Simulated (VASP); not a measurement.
Write the native input for VASP 6.6.1 that does the following.

| Item | Value |
| --- | --- |
| Task | single point |
| Functional | HSE06 |
| Potentials or basis | VASP PAW PBE potentials, release 64 (Zr_sv, Se) |
| Cutoff | 400 eV |
| k mesh | 6 × 6 × 4 |
| Occupations | gaussian, width 0.01 eV |
| Spin | no spin polarisation |
| Dipole correction | no |
| Grid for exact exchange (PRECFOCK) | Normal |
| Further INCAR settings | ALGO = Normal; EDIFF = 1e-06; NBANDS = 19 |
| Share of exact exchange | 0.25 |
| Screening parameter | 0.2079 1/Å |

The system is ZrSe2.

```
Zr Se
1.0
     3.78811    0.00000    0.00000
    -1.89406    3.28060    0.00000
     0.00000    0.00000    6.18006
Zr Se
1 2
Direct
  0.00000 0.00000 0.00000
  0.33333 0.66667 0.25381
  0.66667 0.33333 0.74619
```

The input as run:

POSCAR

```
ZrSe2
1.0
    3.7881123247      0.0000000000      0.0000000000
   -1.8940561623      3.2806015056      0.0000000000
    0.0000000000      0.0000000000      6.1800627135
Zr Se
1 2
Direct
    0.0000000000      0.0000000000      0.0000000000
    0.3333333333      0.6666666667      0.2538098215
    0.6666666667      0.3333333333      0.7461901785
```

INCAR.step1

```
ALGO     = Normal         # electronic algorithm
EDIFF    = 1E-5           # SCF threshold, eV
ENCUT    = 400            # plane-wave cutoff, eV
GGA      = PE             # functional
GGA_COMPAT= False        
ISIF     = 2              # what is computed and relaxed
ISMEAR   = 0              # smearing method
LASPH    = True           # aspherical terms in the spheres
LCHARG   = False          # write CHGCAR
LREAL    = False          # projectors in reciprocal space
LWAVE    = True           # write WAVECAR
NBANDS   = 19             # bands
NELM     = 120            # most SCF steps
PREC     = Accurate       # precision mode
SIGMA    = 0.01           # smearing width, eV
```

INCAR.step2

```
ALGO     = Normal         # electronic algorithm
EDIFF    = 1E-6           # SCF threshold, eV
ENCUT    = 400            # plane-wave cutoff, eV
GGA      = PE             # functional
GGA_COMPAT= False        
HFSCREEN = 0.2079         # screening, 1/A
ISIF     = 2              # what is computed and relaxed
ISMEAR   = 0              # smearing method
ISTART   = 1            
LASPH    = True           # aspherical terms in the spheres
LCHARG   = False          # write CHGCAR
LHFCALC  = True           # exact exchange
LREAL    = False          # projectors in reciprocal space
LWAVE    = False          # write WAVECAR
NBANDS   = 19             # bands
NELM     = 120            # most SCF steps
PREC     = Accurate       # precision mode
PRECFOCK = Normal       
SIGMA    = 0.01           # smearing width, eV
```

KPOINTS

```
k-points
0
Gamma
  6 6 4
```

Potentials or basis: VASP PAW PBE potentials, release 64 (Zr_sv, Se).

Run with:

```bash
$ cat potpaw_PBE.64/Zr_sv/POTCAR potpaw_PBE.64/Se/POTCAR > POTCAR
$ cp INCAR.step1 INCAR
$ mpirun -np 1 vasp_std > vasp.out
$ cp INCAR.step2 INCAR
$ mpirun -np 1 vasp_std > vasp.out
```

It gave:

| Property | Result |
| --- | --- |
| Pressure | 0.2 GPa |
| Largest force | 0.154 eV/Å |
| Band gap on the k mesh | 0.96 eV (least direct gap 1.80 eV) |

Caveat: the PAW data sets were made with another functional, which shifts forces and pressure a little; this functional lacks dispersion, which binds layers or chains, so the pressure and a relaxed spacing across them are unreliable.

Wall time 100 min on 1 thread of Oxide Virtual Turin-like Processor, with other jobs on the host, peak memory 0.27 GiB.
